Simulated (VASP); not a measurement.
# RuBr (Fm-3m) in VASP: single point with PBEsol

Aim: the single point of RuBr with PBEsol.

Everything below comes from runs of VASP 6.6.1. Logs are shortened: lines on timing, memory, paths and dates and some standing lists are left out, and cuts for length are marked.

**1. The cell of the first run**

The structure is cubic, space group Fm-3m (No. 225). Conventional cell: a = 5.457 Å, b = 5.457 Å, c = 5.457 Å, α = 90.00°, β = 90.00°, γ = 90.00°. Ru (site symmetry m-3m) has 6 Br at 2.73 Å within 3.6 Å. Br (site symmetry m-3m) has 6 Ru at 2.73 Å within 3.6 Å.

**2. Single point, PBEsol, non-collinear spin, zero start, spin-orbit coupling**

INCAR reads:

```
SYSTEM = RuBr
PREC = Accurate
ENCUT = 500
EDIFF = 1E-6
ISMEAR = -1
SIGMA = 0.0213
LREAL = .FALSE.
LASPH = .TRUE.
NELM = 200
ALGO = Normal
ISIF = 2
LWAVE = .FALSE.
LCHARG = .FALSE.
MAGMOM = 0 0 0 0 0 0
LORBIT = 11
LSORBIT = .TRUE.
GGA_COMPAT = .FALSE.
LORBMOM = .TRUE.
LMAXMIX = 4
GGA = PS
NBANDS = 33
```

KPOINTS reads:

```
regular mesh
0
G
  11 11 11
  0 0 0
```

POSCAR reads:

```
RuBr
1.0
    0.0000000000      2.7286860000      2.7286860000
    2.7286860000      0.0000000000      2.7286860000
    2.7286860000      2.7286860000      0.0000000000
Ru Br
1 1
Direct
    0.0000000000      0.0000000000      0.0000000000
    0.5000000000      0.5000000000      0.5000000000
```

Potentials or basis: VASP PAW PBE potentials, release 64 (Ru_pv, Br).

Command:

```
> cat potpaw_PBE.64/Ru_pv/POTCAR potpaw_PBE.64/Br/POTCAR > POTCAR
> mpirun -np 1 vasp_ncl > vasp.out
```

OUTCAR:

```text
SYSTEM = RuBr
   PREC = Accurate
   ENCUT = 500
   EDIFF = 1E-6
   ISMEAR = -1
   LREAL = .FALSE.
   LASPH = .TRUE.
   NELM = 200
   ISIF = 2
   LORBIT = 11
   LSORBIT = .TRUE.
   GGA = PS

 ion  position               nearest neighbor table
   1  0.000  0.000  0.000-   2 2.73   2 2.73   2 2.73   2 2.73   2 2.73   2 2.73
   2  0.500  0.500  0.500-   1 2.73   1 2.73   1 2.73   1 2.73   1 2.73   1 2.73

  LATTYP: Found a face centered cubic cell.
 ALAT       =     5.4573720000

  Lattice vectors:

 A1 = (   0.0000000000,   2.7286860000,   2.7286860000)
 A2 = (   2.7286860000,   0.0000000000,   2.7286860000)
 A3 = (   2.7286860000,   2.7286860000,   0.0000000000)

Analysis of symmetry for initial positions (statically):
=====================================================================
 Subroutine PRICEL returns:
 Original cell was already a primitive cell.

 Routine SETGRP: Setting up the symmetry group for a
 face centered cubic supercell.

 Subroutine GETGRP returns: Found 48 space group operations
 (whereof 48 operations were pure point group operations)
 out of a pool of 48 trial point group operations.

The static configuration has the point symmetry O_h .

Analysis of symmetry for dynamics (positions and initial velocities):
=====================================================================
 Subroutine PRICEL returns:
 Original cell was already a primitive cell.

 Routine SETGRP: Setting up the symmetry group for a
 face centered cubic supercell.

 Subroutine GETGRP returns: Found 48 space group operations
 (whereof 48 operations were pure point group operations)
 out of a pool of 48 trial point group operations.

The dynamic configuration has the point symmetry O_h .

Analysis of structural, dynamic, and magnetic symmetry:
=====================================================================
 Subroutine PRICEL returns:
 Original cell was already a primitive cell.

 Routine SETGRP: Setting up the symmetry group for a
 face centered cubic supercell.

 Subroutine GETGRP returns: Found 48 space group operations
 (whereof 48 operations were pure point group operations)
 out of a pool of 48 trial point group operations.

The overall configuration has the point symmetry O_h .

 Subroutine INISYM returns: Found 48 space group operations
 (whereof 48 operations are pure point group operations),
 and found     1 'primitive' translations
[... 1041 lines left out ...]
      0.00000      0.00000      0.00000        -0.000000     -0.000000      0.000000
      2.72869      2.72869      2.72869         0.000000      0.000000     -0.000000
 -----------------------------------------------------------------------------------
    total drift:                               -0.000000      0.000000      0.000000

  FREE ENERGIE OF THE ION-ELECTRON SYSTEM (eV)
  ---------------------------------------------------
  free  energy   TOTEN  =        -9.5829065192 eV

  energy  without entropy=       -9.5723001812  energy(sigma->0) =       -9.57760335

 orbital moment (x)

 # of ion     p       d       tot
 ----------------------------------------
  1        -0.000  -0.000  -0.000
  2        -0.000  -0.000  -0.000
 ----------------------------------------
           -0.000  -0.000  -0.000

 orbital moment (y)

 # of ion     p       d       tot
 ----------------------------------------
  1        -0.000   0.000   0.000
  2         0.000  -0.000   0.000
 ----------------------------------------
            0.000  -0.000   0.000

 orbital moment (z)

 # of ion     p       d       tot
 ----------------------------------------
  1         0.000   0.000   0.000
  2         0.000   0.000   0.000
 ----------------------------------------
            0.000   0.000   0.000

 Spin-Orbit-Coupling matrix elements

 Ion:    1  E_soc:     -0.3669572
 l=   1
     0.0000000    -0.0367366    -0.0367366
    -0.0367366     0.0000000    -0.0367366
    -0.0367366    -0.0367366     0.0000000
 l=   2
     0.0000000    -0.0029272     0.0000000    -0.0029272    -0.0214956
    -0.0029272     0.0000000    -0.0161217    -0.0029272    -0.0053739
     0.0000000    -0.0161217     0.0000000    -0.0161217     0.0000000
    -0.0029272    -0.0029272    -0.0161217     0.0000000    -0.0053739
    -0.0214956    -0.0053739     0.0000000    -0.0053739     0.0000000
 l=   3
     0.0000000     0.0000000     0.0000000     0.0000000     0.0000000     0.0000000     0.0000000
     0.0000000     0.0000000     0.0000000     0.0000000     0.0000000     0.0000000     0.0000000
     0.0000000     0.0000000     0.0000000     0.0000000     0.0000000     0.0000000     0.0000000
     0.0000000     0.0000000     0.0000000     0.0000000     0.0000000     0.0000000     0.0000000
     0.0000000     0.0000000     0.0000000     0.0000000     0.0000000     0.0000000     0.0000000
     0.0000000     0.0000000     0.0000000     0.0000000     0.0000000     0.0000000     0.0000000
     0.0000000     0.0000000     0.0000000     0.0000000     0.0000000     0.0000000     0.0000000

 Ion:    2  E_soc:     -0.0485348
 l=   1
     0.0000000    -0.0080838    -0.0080838
    -0.0080838     0.0000000    -0.0080838
    -0.0080838    -0.0080838     0.0000000
 l=   2
     0.0000000     0.0000010     0.0000000     0.0000010    -0.0000063
     0.0000010     0.0000000    -0.0000047     0.0000010    -0.0000016
     0.0000000    -0.0000047     0.0000000    -0.0000047     0.0000000
     0.0000010     0.0000010    -0.0000047     0.0000000    -0.0000016
    -0.0000063    -0.0000016     0.0000000    -0.0000016     0.0000000
 l=   3
     0.0000000     0.0000000     0.0000000     0.0000000     0.0000000     0.0000000     0.0000000
     0.0000000     0.0000000     0.0000000     0.0000000     0.0000000     0.0000000     0.0000000
     0.0000000     0.0000000     0.0000000     0.0000000     0.0000000     0.0000000     0.0000000
     0.0000000     0.0000000     0.0000000     0.0000000     0.0000000     0.0000000     0.0000000
     0.0000000     0.0000000     0.0000000     0.0000000     0.0000000     0.0000000     0.0000000
     0.0000000     0.0000000     0.0000000     0.0000000     0.0000000     0.0000000     0.0000000
     0.0000000     0.0000000     0.0000000     0.0000000     0.0000000     0.0000000     0.0000000

 total charge

# of ion       s       p       d       tot
------------------------------------------
    1        0.181   6.069   6.176  12.427
    2        1.602   3.065   0.095   4.762
--------------------------------------------------
tot          1.783   9.135   6.272  17.189

 magnetization (x)

# of ion       s       p       d       tot
------------------------------------------
    1        0.000   0.000   0.000   0.000
    2        0.000   0.000  -0.000  -0.000
--------------------------------------------------
tot          0.000   0.000   0.000   0.000

 magnetization (y)

# of ion       s       p       d       tot
------------------------------------------
    1       -0.000   0.000   0.000  -0.000
    2        0.000   0.000  -0.000  -0.000
--------------------------------------------------
tot         -0.000   0.000   0.000  -0.000

 magnetization (z)

# of ion       s       p       d       tot
------------------------------------------
    1       -0.000   0.000   0.000  -0.000
    2        0.000   0.000  -0.000  -0.000
--------------------------------------------------
tot         -0.000   0.000   0.000  -0.000
```

OSZICAR:

```text
N       E                     dE             d eps       ncg     rms          rms(c)
DAV:   1     0.188505639771E+03    0.18851E+03   -0.11121E+04  3880   0.119E+03
DAV:   2    -0.173443836334E+01   -0.19024E+03   -0.18322E+03  4205   0.347E+02
DAV:   3    -0.959995077979E+01   -0.78655E+01   -0.77361E+01  4441   0.689E+01
DAV:   4    -0.969363318753E+01   -0.93682E-01   -0.93555E-01  4300   0.740E+00
DAV:   5    -0.969541228953E+01   -0.17791E-02   -0.17789E-02  4821   0.933E-01    0.865E+00
DAV:   6    -0.960315268548E+01    0.92260E-01   -0.80090E-02  3966   0.189E+00    0.530E+00
DAV:   7    -0.958415478587E+01    0.18998E-01   -0.65712E-02  4120   0.192E+00    0.146E+00
DAV:   8    -0.958330139732E+01    0.85339E-03   -0.27428E-03  4230   0.476E-01    0.768E-01
DAV:   9    -0.958294243724E+01    0.35896E-03   -0.15018E-03  3913   0.303E-01    0.128E-01
DAV:  10    -0.958291462509E+01    0.27812E-04   -0.11254E-04  4070   0.902E-02    0.419E-02
DAV:  11    -0.958290625662E+01    0.83685E-05   -0.85955E-06  4052   0.239E-02    0.250E-02
DAV:  12    -0.958290651915E+01   -0.26254E-06   -0.13931E-06  3379   0.900E-03
   1 F= -.95829065E+01 E0= -.95776034E+01  d E =-.106063E-01  mag=    -0.0000    -0.0000    -0.0000
```

stdout:

```text
POSCAR found type information on POSCAR RuBr
 POSCAR found :  2 types and       2 ions
 scaLAPACK will be used
 -----------------------------------------------------------------------------
|                                                                             |
|                                                                             |
|     You enforced a specific xc type in the INCAR file but a different       |
|     I HOPE YOU KNOW WHAT YOU ARE DOING!                                     |
|                                                                             |
 -----------------------------------------------------------------------------

 LDA part: xc-table for (Slater+PW92), standard interpolation
 POSCAR, INCAR and KPOINTS ok, starting setup
 FFT: planning ... GRIDC
 FFT: planning ... GRID_SOFT
 FFT: planning ... GRID
 WAVECAR not read
 entering main loop
```

It took 2 min on 1 thread of Intel Xeon 8481C, shared host; peak memory 0.31 GiB.

Results:

| Property | Result |
| --- | --- |
| Free energy | -9.5829 eV |
| Pressure | -12.3 GPa |
| Net moment | 0.00 μB per cell |
| Valence electrons inside the program's atomic spheres | Ru 12.43; Br 4.76 |

Moments on the atoms (μB; x, y, z):
```
Ru  0.00 0.00 0.00
Br  0.00 0.00 0.00
```

Caveat: the cell stands under tension; the PAW data sets were made with another functional, which shifts forces and pressure a little.
